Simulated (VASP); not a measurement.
# CdTe (CdTe (110), 2 layers) in VASP: a series of runs

Runs on CdTe (CdTe (110), 2 layers). Level: PBE. Tasks: single point.

Program: VASP 6.6.1. These are calculated values, not measurements. Logs are shortened: lines on timing, memory, paths and dates and some standing lists are left out, and cuts for length are marked.

**1. The cell of the first run**

The cell holds a slab with vacuum, 4 atoms: a = 4.678 Å, b = 6.616 Å, c = 18.339 Å, α = 90.00°, β = 90.00°, γ = 90.00°.

**2. Single point, PBE**

Input file INCAR:

```
PREC     = Accurate       # precision mode
ENCUT    = 520            # plane-wave cutoff, eV
EDIFF    = 1E-7           # SCF threshold, eV
ISMEAR   = -1             # smearing method
SIGMA    = 0.02           # smearing width, eV
LREAL    = F              # projectors in reciprocal space
LASPH    = T              # aspherical terms in the spheres
NELM     = 80             # most SCF steps
ALGO     = Normal         # electronic algorithm
ISIF     = 2              # what is computed and relaxed
LWAVE    = F              # write WAVECAR
LCHARG   = F              # write CHGCAR
LDIPOL   = T            
IDIPOL   = 3            
DIPOL    = 0.5 0.5 0.500
GGA      = PE             # functional
NBANDS   = 26             # bands
```

Input file KPOINTS:

```
Automatic mesh
0
Gamma
  6 4 1
```

Input file POSCAR:

```
CdTe
1.0
    4.6780529409      0.0000000000      0.0000000000
    0.0000000000      6.6157659146      0.0000000000
    0.0000000000      0.0000000000     18.3390000000
Cd Te
2 2
Direct
    0.0000000000      0.8750000000      0.4362280803
    0.5000000000      0.3750000000      0.5637719197
    0.5000000000      0.6250000000      0.4362280803
    0.0000000000      0.1250000000      0.5637719197
```

Potentials or basis: VASP PAW PBE potentials, release 64 (Cd, Te).

Command:

```bash
cat potpaw_PBE.64/Cd/POTCAR potpaw_PBE.64/Te/POTCAR > POTCAR
mpirun -np 1 vasp_std > vasp.out
```

OUTCAR:

```text
PREC = Accurate
   ENCUT = 520
   EDIFF = 1E-7
   ISMEAR = -1
   LREAL = F
   LASPH = T
   NELM = 80
   ISIF = 2
   GGA = PE

 ion  position               nearest neighbor table
   1  0.000  0.875  0.436-   3 2.86   3 2.86   4 2.86
   2  0.500  0.375  0.564-   4 2.86   4 2.86   3 2.86
   3  0.500  0.625  0.436-   1 2.86   1 2.86   2 2.86
   4  0.000  0.125  0.564-   2 2.86   2 2.86   1 2.86

  LATTYP: Found a simple orthorhombic cell.
 ALAT       =     4.6780529409
 B/A-ratio  =     1.4142135624
 C/A-ratio  =     3.9202207054

  Lattice vectors:

 A1 = (   4.6780529409,   0.0000000000,   0.0000000000)
 A2 = (   0.0000000000,   6.6157659146,   0.0000000000)
 A3 = (   0.0000000000,   0.0000000000,  18.3390000000)

Analysis of symmetry for initial positions (statically):
=====================================================================
 Subroutine PRICEL returns:
 Original cell was already a primitive cell.

 Routine SETGRP: Setting up the symmetry group for a
 simple orthorhombic supercell.

 Subroutine GETGRP returns: Found  4 space group operations
 (whereof  2 operations were pure point group operations)
 out of a pool of  8 trial point group operations.

The static configuration has the point symmetry C_1h.
 The point group associated with its full space group is C_2v.

Analysis of symmetry for dynamics (positions and initial velocities):
=====================================================================
 Subroutine PRICEL returns:
 Original cell was already a primitive cell.

 Routine SETGRP: Setting up the symmetry group for a
 simple orthorhombic supercell.

 Subroutine GETGRP returns: Found  4 space group operations
 (whereof  2 operations were pure point group operations)
 out of a pool of  8 trial point group operations.

The dynamic configuration has the point symmetry C_1h.
 The point group associated with its full space group is C_2v.

 Subroutine INISYM returns: Found  4 space group operations
 (whereof  2 operations are pure point group operations),
 and found     1 'primitive' translations

----------------------------------------------------------------------------------------

                                     Primitive cell

  volume of cell :     567.5719

  direct lattice vectors                    reciprocal lattice vectors
     4.678052941  0.000000000  0.000000000     0.213764148  0.000000000  0.000000000
     0.000000000  6.615765915  0.000000000     0.000000000  0.151154078  0.000000000
     0.000000000  0.000000000 18.339000000     0.000000000  0.000000000  0.054528600

  length of vectors
     4.678052941  6.615765915 18.339000000     0.213764148  0.151154078  0.054528600

  position of ions in fractional coordinates (direct lattice)
     0.000000000  0.875000000  0.436228080
     0.500000000  0.375000000  0.563771920
     0.500000000  0.625000000  0.436228080
     0.000000000  0.125000000  0.563771920

  ion indices of the primitive-cell ions
   primitive index   ion index
                 1           1
                 2           2
                 3           3
                 4           4

----------------------------------------------------------------------------------------

 KPOINTS: Automatic mesh

Automatic generation of k-mesh.
 Grid dimensions read from file:
 generate k-points for:    6    4    1

 Generating k-lattice:

  Cartesian coordinates                     Fractional coordinates (reciprocal lattice)
     0.035627358  0.000000000  0.000000000     0.166666667  0.000000000  0.000000000
     0.000000000  0.037788520  0.000000000     0.000000000  0.250000000  0.000000000
     0.000000000  0.000000000  0.054528600     0.000000000  0.000000000  1.000000000

  Length of vectors
     0.035627358  0.037788520  0.054528600

  Shift w.r.t. Gamma in fractional coordinates (k-lattice)
     0.000000000  0.000000000  0.000000000

 Subroutine IBZKPT returns following result:
 ===========================================

 Found     12 irreducible k-points:

 Following reciprocal coordinates:
            Coordinates               Weight
  0.000000  0.000000  0.000000      1.000000
  0.166667  0.000000  0.000000      2.000000
  0.333333  0.000000  0.000000      2.000000
  0.500000  0.000000  0.000000      1.000000
  0.000000  0.250000  0.000000      2.000000
  0.166667  0.250000  0.000000      4.000000
  0.333333  0.250000  0.000000      4.000000
  0.500000  0.250000  0.000000      2.000000
  0.000000  0.500000  0.000000      1.000000
  0.166667  0.500000  0.000000      2.000000
  0.333333  0.500000  0.000000      2.000000
  0.500000  0.500000  0.000000      1.000000
   k-points           NKPTS =     12   k-points in BZ     NKDIM =     12   number of bands    NBANDS=     26
   number of dos      NEDOS =    301   number of ions     NIONS =      4
   total plane-waves  NPLWV = 252000
   dimension x,y,z NGX =    36 NGY =   50 NGZ =  140
   dimension x,y,z NGXF=    72 NGYF=  100 NGZF=  280
   ions per type =               2   2
   NGX,Y,Z   is equivalent  to a cutoff of  12.79, 12.56, 12.69 a.u.
   NGXF,Y,Z  is equivalent  to a cutoff of  25.59, 25.13, 25.38 a.u.
 SYSTEM =  unknown system
   PREC   = accura    normal or accurate (medium, high low for compatibility)
   ISTART =      0    job   : 0-new  1-cont  2-samecut
   ICHARG =      2    charge: 1-file 2-atom 10-const
   ISPIN  =      1    spin polarized calculation?
   LNONCOLLINEAR =      F non collinear calculations
   LSORBIT =      F    spin-orbit coupling
   LASPH  =      T    aspherical Exc in radial PAW
   ENCUT  =  520.0 eV  38.22 Ry    6.18 a.u.   8.70 12.30 34.10*2*pi/ulx,y,z
   NELM   =     80;   NELMIN=  2; NELMDL= -5     # of ELM steps
   EDIFF  = 0.1E-06   stopping-criterion for ELM
   LREAL  =      F    real-space projection
   EDIFFG = 0.1E-05   stopping-criterion for IOM
   NSW    =      0    number of steps for IOM
   IBRION =     -1    ionic relax: 0-MD 1-quasi-New 2-CG
   NFREE  =      0    steps in history (QN), initial steepest desc. (CG)
   ISIF   =      2    stress and relaxation
   ISYM   =      2    0-nonsym 1-usesym 2-fastsym
   POTIM  = 0.5000    time-step for ionic-motion
   TEBEG  =    0.0;   TEEND  =   0.0 temperature during run
   PSTRESS=    0.0 pullay stress
   NELECT =      36.0000    total number of electrons
   NUPDOWN=      -1.0000    fix difference up-down
   EMIN   =  10.00;   EMAX   =-10.00  energy-range for DOS
   EFERMI =   0.00;   METHOD = LEGACY
   ISMEAR =    -1;   SIGMA  =   0.02  broadening in eV -4-tet -1-fermi 0-gaus
   EFERMI_NEDOS =   21; number of points for ismear=-14 and -15
   IALGO  =     38    algorithm
   IMIX   =      4    mixing-type and parameters
     AMIX     =   0.40;   BMIX     =  1.00
     AMIX_MAG =   1.60;   BMIX_MAG =  1.00
  volume/ion in A,a.u.               =     141.89       957.54
  Fermi-wavevector in a.u.,A,eV,Ry     =   0.652883  1.233770  5.799568  0.426256
  Thomas-Fermi vector in A             =   1.722946
   LORBIT       =      0    0 simple, 1 ext, 2 COOP (PROOUT), +10 PAW based schemes
   GGA     = PE    functional components
   LHFCALC =     F    Hartree Fock is set to
   AEXX    =    0.0000 exact exchange contribution
   IVDW    =     0    specifies the selected vdW correction
   LEPSILON=     F    determine dielectric tensor
   LRPA    =     F    only Hartree local field effects (RPA)
 non-spin polarized calculation
  energy-cutoff  :      520.00
  volume of cell :      567.57
 maximum number of plane-waves:     15322
 NGX is ok and might be reduce to    36
   NGX = 17   NGY = 25   NGZ = 69

 number of electron      35.9999997 magnetization

 dipolmoment           0.000000      0.000000     -0.000000 electrons x Angstroem

 Free energy of the ion-electron system (eV)
  ---------------------------------------------------
  ext. energy  EPLUGINS =         0.00000000
  ---------------------------------------------------
  free energy    TOTEN  =        -8.20344215 eV

  energy without entropy =       -8.20344215  energy(sigma->0) =       -8.20344215

 E-fermi :  -2.8357     XC(G=0):  -2.8827

 val. band max:       -3.2842175139   @ k =   0.0000   0.0000   0.0000
 cond. band min:      -2.0720493282   @ k =   0.0000   0.0000   0.0000
 fundamental gap:      1.2121681857
 Fermi energy:        -2.8357499222

 k-point     1 :       0.0000    0.0000    0.0000
  band No.  band energies     occupation
      1     -13.4528      2.00000
      2     -13.2405      2.00000
      3     -11.2725      2.00000
      4     -11.2681      2.00000
      5     -11.2479      2.00000
      6     -11.2221      2.00000
[... 18 lines left out ...]
     25       2.0587      0.00000
     26       2.2231      0.00000

 k-point     2 :       0.1667    0.0000    0.0000
  band No.  band energies     occupation
      1     -13.4099      2.00000
      2     -13.2293      2.00000
      3     -11.2684      2.00000
      4     -11.2375      2.00000
      5     -11.2328      2.00000
      6     -11.2293      2.00000
[... 18 lines left out ...]
     25       1.8498      0.00000
     26       2.2021      0.00000

 k-point     3 :       0.3333    0.0000    0.0000
  band No.  band energies     occupation
      1     -13.3161      2.00000
      2     -13.2163      2.00000
      3     -11.2475      2.00000
      4     -11.2363      2.00000
      5     -11.2142      2.00000
      6     -11.1942      2.00000
[... 224 lines left out ...]
 k-point    11 :       0.3333    0.5000    0.0000
  band No.  band energies     occupation
      1     -13.2647      2.00000
      2     -13.2647      2.00000
      3     -11.2546      2.00000
      4     -11.2546      2.00000
      5     -11.2026      2.00000
      6     -11.2026      2.00000
[... 18 lines left out ...]
     25       2.6652      0.00000
     26       2.6652      0.00000

 k-point    12 :       0.5000    0.5000    0.0000
  band No.  band energies     occupation
      1     -13.2404      2.00000
      2     -13.2404      2.00000
      3     -11.2517      2.00000
      4     -11.2517      2.00000
      5     -11.1956      2.00000
      6     -11.1956      2.00000
[... 18 lines left out ...]
     25       2.9649      0.00000
     26       2.9649      0.00000

------------------------ aborting loop because EDIFF is reached ----------------------------------------

 vacuum level on the upper side and lower side of the slab       (xc-potential included)        -0.330        -0.330

  FORCE on cell =-STRESS in cart. coord.  units (eV):
  Direction    XX          YY          ZZ          XY          YZ          ZX
  --------------------------------------------------------------------------------------
  -------------------------------------------------------------------------------------
  Total       -1.7423857     -1.6928413     -0.8866307      0.0000000      0.0000000      0.0000000
  in kB       -4.9185147     -4.7786577     -2.5028363      0.0000000      0.0000000      0.0000000
  external PRESSURE =      -4.0666695 kB  Pullay stress =       0.0000000 kB

 VOLUME and BASIS-vectors are now :
 -----------------------------------------------------------------------------
  energy-cutoff  :      520.00
  volume of cell :      567.57
      direct lattice vectors                 reciprocal lattice vectors
     4.678052941  0.000000000  0.000000000     0.213764148  0.000000000  0.000000000
     0.000000000  6.615765915  0.000000000     0.000000000  0.151154078  0.000000000
     0.000000000  0.000000000 18.339000000     0.000000000  0.000000000  0.054528600

 POSITION                                       TOTAL-FORCE (eV/Angst)
 -----------------------------------------------------------------------------------
      0.00000      5.78880      7.99999         0.000000     -0.417744      0.686422
      2.33903      2.48091     10.33901         0.000000     -0.417744     -0.686422
      2.33903      4.13485      7.99999         0.000000      0.417744     -0.306423
      0.00000      0.82697     10.33901         0.000000      0.417744      0.306423
 -----------------------------------------------------------------------------------
    total drift:                                0.000000     -0.000011     -0.000000

  FREE ENERGIE OF THE ION-ELECTRON SYSTEM (eV)
  ---------------------------------------------------
  free  energy   TOTEN  =        -8.2034421530 eV

  energy  without entropy=       -8.2034421530  energy(sigma->0) =       -8.20344215

 vacuum level on the upper side and lower side of the slab         1.373         1.373
```

Wall time 3.5 min (1 thread of Intel Xeon Platinum 8488C (Sapphire Rapids), shared host); peak memory 0.61 GiB.

What came out:

```yaml
Free_energy: -8.2034 eV
Largest_force: 0.804 eV/Å
Band_gap_on_the_k_mesh: 1.21 eV, direct
```

Forces in eV/Å, atoms in the order of the input:
```
Cd   0.000 -0.418  0.686
Cd   0.000 -0.418 -0.686
Te   0.000  0.418 -0.306
Te   0.000  0.418  0.306
```

Caveat: spin-orbit coupling is left out, which moves the levels of the heavy elements.

**3. Single point, PBE**

Input file INCAR:

```
SYSTEM = CdTe
  PREC = Accurate
  ENCUT = 520
  EDIFF = 1E-7
  ISMEAR = -1
  SIGMA = 0.02
  LREAL = .FALSE.
  LASPH = .TRUE.
  NELM = 60
  ALGO = Normal
  ISIF = 2
  LWAVE = .FALSE.
  LCHARG = .FALSE.
  LDIPOL = .TRUE.
  IDIPOL = 3
  DIPOL = 0.5 0.5 0.500
  GGA = PE
  NBANDS = 26
```

Input file KPOINTS:

```
Automatic mesh
0
G
  6 4 1
  0 0 0
```

Input file POSCAR:

```
CdTe
1.0
    4.6780529409      0.0000000000      0.0000000000
    0.0000000000      6.6157659146      0.0000000000
    0.0000000000      0.0000000000     18.3390000000
Cd Te
2 2
Direct
    0.0000000000      0.8385612151      0.4801668729
    0.5000000000      0.3385842473      0.5198398563
    0.5000000000      0.6614089617      0.4226543726
    0.0000000000      0.1614455759      0.5773388982
```

Potentials or basis: VASP PAW PBE potentials, release 64 (Cd, Te).

Command:

```bash
cat potpaw_PBE.64/Cd/POTCAR potpaw_PBE.64/Te/POTCAR > POTCAR
mpirun -np 1 vasp_std > vasp.out
```

OUTCAR:

```text
SYSTEM = CdTe
   PREC = Accurate
   ENCUT = 520
   EDIFF = 1E-7
   ISMEAR = -1
   LREAL = .FALSE.
   LASPH = .TRUE.
   NELM = 60
   ISIF = 2
   GGA = PE

 ion  position               nearest neighbor table
   1  0.000  0.839  0.480-   4 2.78   3 2.82   3 2.82
   2  0.500  0.339  0.520-   3 2.78   4 2.82   4 2.82
   3  0.500  0.661  0.423-   2 2.78   1 2.82   1 2.82
   4  0.000  0.161  0.577-   1 2.78   2 2.82   2 2.82

  LATTYP: Found a simple orthorhombic cell.
 ALAT       =     4.6780529409
 B/A-ratio  =     1.4142135624
[... 539 lines left out ...]
  -------------------------------------------------------------------------------------
  Total       -1.3122150     -0.0497698      0.0716798      0.0000000     -0.0019175      0.0000000
  in kB       -3.7042019     -0.1404933      0.2023422      0.0000000     -0.0054129      0.0000000
  external PRESSURE =      -1.2141177 kB  Pullay stress =       0.0000000 kB

 VOLUME and BASIS-vectors are now :
 -----------------------------------------------------------------------------
  energy-cutoff  :      520.00
  volume of cell :      567.57
      direct lattice vectors                 reciprocal lattice vectors
     4.678052941  0.000000000  0.000000000     0.213764148  0.000000000  0.000000000
     0.000000000  6.615765915  0.000000000     0.000000000  0.151154078  0.000000000
     0.000000000  0.000000000 18.339000000     0.000000000  0.000000000  0.054528600

 POSITION                                       TOTAL-FORCE (eV/Angst)
 -----------------------------------------------------------------------------------
      0.00000      5.54772      8.80578         0.000000     -0.003216     -0.001894
      2.33903      2.23999      9.53334         0.000000     -0.003460      0.001551
      2.33903      4.37573      7.75106         0.000000      0.003984     -0.026622
      0.00000      1.06809     10.58782         0.000000      0.002693      0.026965
 -----------------------------------------------------------------------------------
    total drift:                                0.000000      0.000995      0.000009

  FREE ENERGIE OF THE ION-ELECTRON SYSTEM (eV)
  ---------------------------------------------------
  free  energy   TOTEN  =        -8.9934031777 eV

  energy  without entropy=       -8.9934031777  energy(sigma->0) =       -8.99340318

 vacuum level on the upper side and lower side of the slab         1.825         1.825
```

Run time: 4.5 min. Hardware: 1 thread of Intel Xeon Platinum 8488C (Sapphire Rapids), shared host; peak memory 0.61 GiB.

Results:

* Free energy: -8.9934 eV
* Largest force: 0.027 eV/Å
* Band gap on the k mesh: 1.94 eV, direct

Forces in eV/Å, atoms in the order of the input:
```
Cd   0.000 -0.003 -0.002
Cd   0.000 -0.003  0.002
Te   0.000  0.004 -0.027
Te   0.000  0.003  0.027
```

Levels at points of the mesh, in eV from the valence-band top:
| k point | band 14 | band 15 | band 16 | band 17 | band 18 | band 19 | band 20 | band 21 | band 22 | band 23 |
| --- | --- | --- | --- | --- | --- | --- | --- | --- | --- | --- |
| (0.00, 0.00, 0.00) | -2.24 | -1.07 | -0.90 | -0.70 | 0.00 | 1.94 | 2.40 | 3.08 | 4.84 | 4.92 |
| (0.50, 0.00, 0.00) | -3.38 | -1.41 | -1.41 | -0.73 | -0.73 | 2.87 | 2.87 | 3.39 | 3.39 | 5.48 |
| (0.00, 0.50, 0.00) | -2.84 | -0.56 | -0.56 | -0.41 | -0.41 | 2.29 | 2.29 | 4.10 | 4.10 | 5.25 |
| (0.50, 0.50, 0.00) | -3.51 | -1.20 | -1.20 | -1.00 | -1.00 | 3.15 | 3.15 | 3.80 | 3.80 | 6.03 |

Caveat: spin-orbit coupling is left out, which moves the levels of the heavy elements.
